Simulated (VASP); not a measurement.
# CaO (Fm-3m) in VASP: single point with PBE

Aim: the single point of CaO with PBE.

Program: VASP 6.6.1. These are calculated values, not measurements. Logs are shortened: lines on timing, memory, paths and dates and some standing lists are left out, and cuts for length are marked.

## Step 1: The cell of the first run

Symmetry: Fm-3m, No. 225, cubic system. The conventional cell has a = 4.831 Å, b = 4.831 Å, c = 4.831 Å, α = 90.00°, β = 90.00°, γ = 90.00°. Ca (site symmetry m-3m) has 6 O at 2.42 Å within 3.2 Å. Within 3.2 Å of O (site symmetry m-3m) lie 6 Ca at 2.42 Å.

## Step 2: Single point, PBE

INCAR reads:

```
SYSTEM = CaO
ALGO = Normal ; EDIFF = 1E-6
ENCUT = 600 ; GGA = PE
GGA_COMPAT = .False. ; ISIF = 2
ISMEAR = 0 ; LASPH = .True.
LCHARG = .False. ; LREAL = .False.
LWAVE = .False. ; NBANDS = 24
NELM = 120 ; PREC = Accurate
SIGMA = 0.1
```

KPOINTS reads:

```
k-points
0
Gamma
  6 6 4
  0 0 0
```

POSCAR reads:

```
CaO
1.0
    3.4158420709      0.0000000000      0.0000000000
    0.0000000000      3.4158420709      0.0000000000
    0.0000000000      0.0000000000      4.8307302037
Ca O
2 2
Direct
    0.0000000000      0.0000000000      0.0000000000
    0.5000000000      0.5000000000      0.5000000000
    0.5000000000      0.5000000000      0.0000000000
    0.0000000000      0.0000000000      0.5000000000
```

Potentials or basis: VASP PAW PBE potentials, release 64 (Ca_sv, O).

Command:

```console
cat potpaw_PBE.64/Ca_sv/POTCAR potpaw_PBE.64/O/POTCAR > POTCAR
mpirun -np 1 vasp_std > vasp.out
```

OUTCAR:

```text
SYSTEM = CaO
   EDIFF = 1E-6
   ENCUT = 600
   GGA = PE
   ISIF = 2
   ISMEAR = 0
   LASPH = .True.
   LREAL = .False.
   NELM = 120
   PREC = Accurate

 ion  position               nearest neighbor table
   1  0.000  0.000  0.000-   3 2.42   3 2.42   3 2.42   3 2.42   4 2.42   4 2.42
   2  0.500  0.500  0.500-   4 2.42   4 2.42   4 2.42   4 2.42   3 2.42   3 2.42
   3  0.500  0.500  0.000-   1 2.42   1 2.42   1 2.42   1 2.42   2 2.42   2 2.42
   4  0.000  0.000  0.500-   2 2.42   2 2.42   2 2.42   2 2.42   1 2.42   1 2.42

  LATTYP: Found a simple tetragonal cell.
 ALAT       =     3.4158420709
 C/A-ratio  =     1.4142135683

  Lattice vectors:

 A1 = (   3.4158420709,   0.0000000000,   0.0000000000)
 A2 = (   0.0000000000,   3.4158420709,   0.0000000000)
 A3 = (   0.0000000000,   0.0000000000,   4.8307302037)

Analysis of symmetry for initial positions (statically):
=====================================================================
 Subroutine PRICEL returns following result:

  LATTYP: Found a face centered cubic cell.
 ALAT       =     4.8307301936

  Lattice vectors:

 A1 = (  -1.7079210355,  -1.7079210355,  -2.4153651018)
 A2 = (   1.7079210354,  -1.7079210354,  -2.4153651018)
 A3 = (   0.0000000000,  -3.4158420709,   0.0000000000)

   2 primitive cells build up your supercell.

 Routine SETGRP: Setting up the symmetry group for a
 simple tetragonal supercell.

 Subroutine GETGRP returns: Found 16 space group operations
 (whereof 16 operations were pure point group operations)
 out of a pool of 16 trial point group operations.

The static configuration has the point symmetry D_4h.

Analysis of symmetry for dynamics (positions and initial velocities):
=====================================================================
 Subroutine PRICEL returns following result:

  LATTYP: Found a face centered cubic cell.
 ALAT       =     4.8307301936

  Lattice vectors:

 A1 = (  -1.7079210355,  -1.7079210355,  -2.4153651018)
 A2 = (   1.7079210354,  -1.7079210354,  -2.4153651018)
 A3 = (   0.0000000000,  -3.4158420709,   0.0000000000)

   2 primitive cells build up your supercell.

 Routine SETGRP: Setting up the symmetry group for a
 simple tetragonal supercell.

 Subroutine GETGRP returns: Found 16 space group operations
 (whereof 16 operations were pure point group operations)
 out of a pool of 16 trial point group operations.

The dynamic configuration has the point symmetry D_4h.

 Subroutine INISYM returns: Found 16 space group operations
 (whereof 16 operations are pure point group operations),
 and found     2 'primitive' translations

----------------------------------------------------------------------------------------

                                     Primitive cell

  volume of cell :      28.1824

  direct lattice vectors                    reciprocal lattice vectors
    -1.707921035 -1.707921035 -2.415365102    -0.292753581  0.000000000 -0.207008042
     1.707921035 -1.707921035 -2.415365102     0.292753581  0.000000000 -0.207008042
     0.000000000 -3.415842071  0.000000000     0.000000000 -0.292753581  0.207008042

  length of vectors
     3.415842078  3.415842078  3.415842071     0.358548447  0.358548447  0.358548447

  position of ions in fractional coordinates (direct lattice)
     0.000000000  0.000000000  0.000000000
     0.500000000  0.500000000  0.500000000

  ion indices of the primitive-cell ions
   primitive index   ion index
                 1           1
                 2           4

----------------------------------------------------------------------------------------

 KPOINTS: k-points

Automatic generation of k-mesh.
 Grid dimensions read from file:
 generate k-points for:    6    6    4

 Generating k-lattice:

  Cartesian coordinates                     Fractional coordinates (reciprocal lattice)
     0.048792264  0.000000000  0.000000000     0.166666667  0.000000000  0.000000000
     0.000000000  0.048792264  0.000000000     0.000000000  0.166666667  0.000000000
     0.000000000  0.000000000  0.051752010     0.000000000  0.000000000  0.250000000

  Length of vectors
     0.048792264  0.048792264  0.051752010

  Shift w.r.t. Gamma in fractional coordinates (k-lattice)
     0.000000000  0.000000000  0.000000000

 Subroutine IBZKPT returns following result:
 ===========================================

 Found     30 irreducible k-points:

 Following reciprocal coordinates:
            Coordinates               Weight
  0.000000  0.000000  0.000000      1.000000
  0.166667  0.000000  0.000000      4.000000
  0.333333  0.000000  0.000000      4.000000
  0.500000  0.000000  0.000000      2.000000
  0.166667  0.166667  0.000000      4.000000
  0.333333  0.166667  0.000000      8.000000
[... 16 lines left out ...]
  0.333333  0.000000  0.500000      4.000000
  0.500000  0.000000  0.500000      2.000000
 [... further k-points ...]
   k-points           NKPTS =     30   k-points in BZ     NKDIM =     30   number of bands    NBANDS=     24
   number of dos      NEDOS =    301   number of ions     NIONS =      4
   total plane-waves  NPLWV =  31360
   dimension x,y,z NGX =    28 NGY =   28 NGZ =   40
   dimension x,y,z NGXF=    56 NGYF=   56 NGZF=   80
   ions per type =               2   2
   NGX,Y,Z   is equivalent  to a cutoff of  13.63, 13.63, 13.77 a.u.
   NGXF,Y,Z  is equivalent  to a cutoff of  27.25, 27.25, 27.53 a.u.
 SYSTEM =  CaO
   PREC   = accura    normal or accurate (medium, high low for compatibility)
   ISTART =      0    job   : 0-new  1-cont  2-samecut
   ICHARG =      2    charge: 1-file 2-atom 10-const
   ISPIN  =      1    spin polarized calculation?
   LNONCOLLINEAR =      F non collinear calculations
   LSORBIT =      F    spin-orbit coupling
   LASPH  =      T    aspherical Exc in radial PAW
   ENCUT  =  600.0 eV  44.10 Ry    6.64 a.u.   6.82  6.82  9.65*2*pi/ulx,y,z
   NELM   =    120;   NELMIN=  2; NELMDL= -5     # of ELM steps
   EDIFF  = 0.1E-05   stopping-criterion for ELM
   LREAL  =      F    real-space projection
[... 7 lines left out ...]
   TEBEG  =    0.0;   TEEND  =   0.0 temperature during run
   PSTRESS=    0.0 pullay stress
   NELECT =      32.0000    total number of electrons
   NUPDOWN=      -1.0000    fix difference up-down
   EMIN   =  10.00;   EMAX   =-10.00  energy-range for DOS
   EFERMI =   0.00;   METHOD = LEGACY
   ISMEAR =     0;   SIGMA  =   0.10  broadening in eV -4-tet -1-fermi 0-gaus
   EFERMI_NEDOS =   21; number of points for ismear=-14 and -15
   IALGO  =     38    algorithm
   IMIX   =      4    mixing-type and parameters
     AMIX     =   0.40;   BMIX     =  1.00
     AMIX_MAG =   1.60;   BMIX_MAG =  1.00
  volume/ion in A,a.u.               =      14.09        95.09
  Fermi-wavevector in a.u.,A,eV,Ry     =   1.355570  2.561656 25.001669  1.837571
  Thomas-Fermi vector in A             =   2.482647
   LORBIT       =      0    0 simple, 1 ext, 2 COOP (PROOUT), +10 PAW based schemes
   GGA     = PE    functional components
   LHFCALC =     F    Hartree Fock is set to
   AEXX    =    0.0000 exact exchange contribution
   IVDW    =     0    specifies the selected vdW correction
   LEPSILON=     F    determine dielectric tensor
   LRPA    =     F    only Hartree local field effects (RPA)
 non-spin polarized calculation
 Gauss-broadening in eV      SIGMA  =   0.10
  energy-cutoff  :      600.00
  volume of cell :       56.36
 maximum number of plane-waves:      1920
 NGX is ok and might be reduce to    28

 number of electron      31.9999989 magnetization

 Free energy of the ion-electron system (eV)
  ---------------------------------------------------
  ext. energy  EPLUGINS =         0.00000000
  ---------------------------------------------------
  free energy    TOTEN  =       -25.61492799 eV

  energy without entropy =      -25.61492799  energy(sigma->0) =      -25.61492799

 E-fermi :   2.8346     XC(G=0): -10.4019

 val. band max:        2.2631276628   @ k =   0.0000   0.0000   0.0000
 cond. band min:       5.9036377054   @ k =   0.5000   0.5000   0.0000
 fundamental gap:      3.6405100426
 Fermi energy:         2.8345921194

 k-point     1 :       0.0000    0.0000    0.0000
  band No.  band energies     occupation
      1     -35.4350      2.00000
      2     -35.3102      2.00000
      3     -16.7809      2.00000
      4     -16.4262      2.00000
      5     -16.4262      2.00000
      6     -16.2098      2.00000
[... 16 lines left out ...]
     23       9.9296      0.00000
     24      10.1958      0.00000

 k-point     2 :       0.1667    0.0000    0.0000
  band No.  band energies     occupation
      1     -35.4185      2.00000
      2     -35.3103      2.00000
      3     -16.7350      2.00000
      4     -16.5889      2.00000
      5     -16.4232      2.00000
      6     -16.3984      2.00000
[... 16 lines left out ...]
     23      10.4795      0.00000
     24      10.5030      0.00000

 k-point     3 :       0.3333    0.0000    0.0000
  band No.  band energies     occupation
      1     -35.3794      2.00000
      2     -35.3167      2.00000
      3     -16.8705      2.00000
      4     -16.7908      2.00000
      5     -16.6144      2.00000
      6     -16.3315      2.00000
[... 16 lines left out ...]
     23      10.7985      0.00000
     24      10.8771      0.00000
[... 514 lines left out ...]
 k-point    23 :       0.3333    0.0000    0.5000
  band No.  band energies     occupation
      1     -35.3471      2.00000
      2     -35.3471      2.00000
      3     -17.1316      2.00000
      4     -17.1316      2.00000
      5     -16.2758      2.00000
      6     -16.2758      2.00000
[... 16 lines left out ...]
     23      10.6655      0.00000
     24      10.6655      0.00000

 k-point    24 :       0.5000    0.0000    0.5000
  band No.  band energies     occupation
      1     -35.3388      2.00000
      2     -35.3388      2.00000
      3     -17.2590      2.00000
      4     -17.2590      2.00000
      5     -16.2616      2.00000
      6     -16.2616      2.00000
[... 16 lines left out ...]
     23      10.6527      0.00000
     24      10.6527      0.00000

 [... further k-points ...]

------------------------ aborting loop because EDIFF is reached ----------------------------------------

  FORCE on cell =-STRESS in cart. coord.  units (eV):
  Direction    XX          YY          ZZ          XY          YZ          ZX
  --------------------------------------------------------------------------------------
  -------------------------------------------------------------------------------------
  Total        0.1610095      0.1610095      0.1621793      0.0000000      0.0000000      0.0000000
  in kB        4.5767144      4.5767144      4.6099651      0.0000000      0.0000000      0.0000000
  external PRESSURE =       4.5877980 kB  Pullay stress =       0.0000000 kB

 VOLUME and BASIS-vectors are now :
 -----------------------------------------------------------------------------
  energy-cutoff  :      600.00
  volume of cell :       56.36
      direct lattice vectors                 reciprocal lattice vectors
     3.415842071  0.000000000  0.000000000     0.292753581  0.000000000  0.000000000
     0.000000000  3.415842071  0.000000000     0.000000000  0.292753581  0.000000000
     0.000000000  0.000000000  4.830730204     0.000000000  0.000000000  0.207008042

 POSITION                                       TOTAL-FORCE (eV/Angst)
 -----------------------------------------------------------------------------------
      0.00000      0.00000      0.00000         0.000000      0.000000      0.000000
      1.70792      1.70792      2.41537        -0.000000     -0.000000      0.000000
      1.70792      1.70792      0.00000        -0.000000     -0.000000     -0.000000
      0.00000      0.00000      2.41537         0.000000      0.000000     -0.000000
 -----------------------------------------------------------------------------------
    total drift:                                0.000000      0.000000      0.000000

  FREE ENERGIE OF THE ION-ELECTRON SYSTEM (eV)
  ---------------------------------------------------
  free  energy   TOTEN  =       -25.6149279922 eV

  energy  without entropy=      -25.6149279922  energy(sigma->0) =      -25.61492799
```

Run time: 69 s. Hardware: 1 thread of Intel Xeon 8481C, shared host; peak memory 0.19 GiB.

Results:

```yaml
Free_energy: -25.6149 eV
Pressure: 0.5 GPa
Band_gap_on_the_k_mesh: 3.64 eV
```

A k mesh can miss the band edges.
